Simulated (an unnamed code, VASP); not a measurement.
## Ni: VASP beside the unnamed code

INCAR

```
SYSTEM = Ni
  PREC = Accurate
  ENCUT = 520
  EDIFF = 1E-6
  ISMEAR = -1
  SIGMA = 0.05
  LREAL = .FALSE.
  LASPH = .TRUE.
  NELM = 150
  ALGO = Normal
  ISIF = 2
  LWAVE = .FALSE.
  LCHARG = .FALSE.
  ISPIN = 2
  MAGMOM = -0.657 -0.657 -0.669 -0.669
  LORBIT = 11
  LMAXMIX = 4
  GGA = PS
  NBANDS = 32
```

The input KPOINTS:

```
regular mesh
0
G
  17 17 5
  0 0 0
```

The input POSCAR:

```
Ni
1.0
    2.3447201990      0.0000000000      0.0000000000
   -1.1723600995      2.0305872571      0.0000000000
    0.0000000000      0.0000000000      7.6831771782
Ni
4
Direct
    0.0000000000      0.0000000000      0.0000000000
    0.0000000000      0.0000000000      0.5000000000
    0.3333333333      0.6666666667      0.2500000000
    0.6666666667      0.3333333333      0.7500000000
```

Input for the unnamed code:

```yaml
crystal:
  lattice:
    - [2.344720199, 0.0, 0.0]
    - [-1.1723600995, 2.0305872571, 0.0]
    - [0.0, 0.0, 7.6831771782]
  atoms:
    - { symbol: Ni, position: [0.0, 0.0, 0.0], spin: -0.657 }
    - { symbol: Ni, position: [0.0, 0.0, 0.5], spin: -0.657 }
    - { symbol: Ni, position: [0.3333333333, 0.6666666667, 0.25], spin: -0.669 }
    - { symbol: Ni, position: [0.6666666667, 0.3333333333, 0.75], spin: -0.669 }
hamiltonian:
  xc: pbesol
  pseudopotentials:
    kind: paw
    paw:
      Ni: "pseudopotentials/Ni.paw"
basis:
  ecutwfc: 420
  fft_grid_basis: typed
kpoints:
  mp_grid: { grid: [17, 17, 5], shift: [0, 0, 0] }
magnetization:
  spin_polarized: true
scf:
  occupations: { method: fermi_dirac, width: 0.05 }
  lower_state_search: "off"
output:
  stress: true
```

Alike in both runs: task single point; functional PBEsol; k mesh 17 × 17 × 5; occupations fermi-dirac, width 0.05 eV; collinear spin.

|  | VASP | unnamed code |
| --- | --- | --- |
| version | VASP 6.6.1 | unnamed code |
| potentials or method | VASP PAW PBE potentials, release 64 (Ni) | plane waves (420 eV) with PAW, scalar-relativistic |
| plane-wave cutoff (eV) | 520 | 420 |
| valence electrons in the cell | 40 | 72 |

VASP gave:

```
net moment per atom (μB)                                      : 0.57
size of the moment on the site where the two differ most (μB) : 0.57
```

Problem. Which values does the unnamed code return?

Solution. net moment per atom (μB): 0.58; size of the moment on the site where the two differ most (μB): 0.62.

VASP's potentials were made for PBE, not for PBEsol, and the unnamed code warns of the same on its side. Site moments also hang on the region over which each program counts them. With one functional, cell and mesh, what is left measures potentials, basis and numerics. VASP's potentials hold 40 valence electrons a cell and the unnamed code's 72, so a difference there can come from the potentials and not from the codes.
